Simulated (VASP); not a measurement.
Write the native input for VASP 6.6.1 that does the following.

| Item | Value |
| --- | --- |
| Task | single point |
| Functional | LDA |
| Potentials or basis | VASP PAW LDA potentials, release 64 (B, P) |
| Cutoff | 500 eV |
| k mesh | 10 × 10 × 10 |
| Occupations | gaussian, width 0.01 eV |
| Spin | no spin polarisation |
| Dipole correction | no |
| Further INCAR settings | ALGO = Normal; EDIFF = 1e-06; NBANDS = 11 |

The structure of BP lies in POSCAR:

```
BP
1.0
    0.0000000000      2.2452319377      2.2452319377
    2.2452319377      0.0000000000      2.2452319377
    2.2452319377      2.2452319377      0.0000000000
B P
1 1
Direct
    0.0000000000      0.0000000000      0.0000000000
    0.2500000000      0.2500000000      0.2500000000
```

One way to write it, as run:

INCAR

```
PREC = Accurate
ENCUT = 500
EDIFF = 1E-6
ISMEAR = 0
SIGMA = 0.01
LREAL = F
LASPH = T
NELM = 120
ALGO = Normal
ISIF = 2
LWAVE = F
LCHARG = T
LELF = T
LVHAR = T
NBANDS = 11
GGA_COMPAT = F
```

KPOINTS

```
regular mesh
0
Gamma
  10 10 10
```

Potentials or basis: VASP PAW LDA potentials, release 64 (B, P).

Run with:

```console
$ cat potpaw_LDA.64/B/POTCAR potpaw_LDA.64/P/POTCAR > POTCAR
$ mpirun -np 1 vasp_std > vasp.out
```

It gave:

```
Pressure               : -0.1 GPa
Band gap on the k mesh : 1.15 eV (least direct gap 3.43 eV)
```

Wall time 7.9 s on 1 thread of Intel Xeon 8481C, with other jobs on the host, peak memory 0.13 GiB.
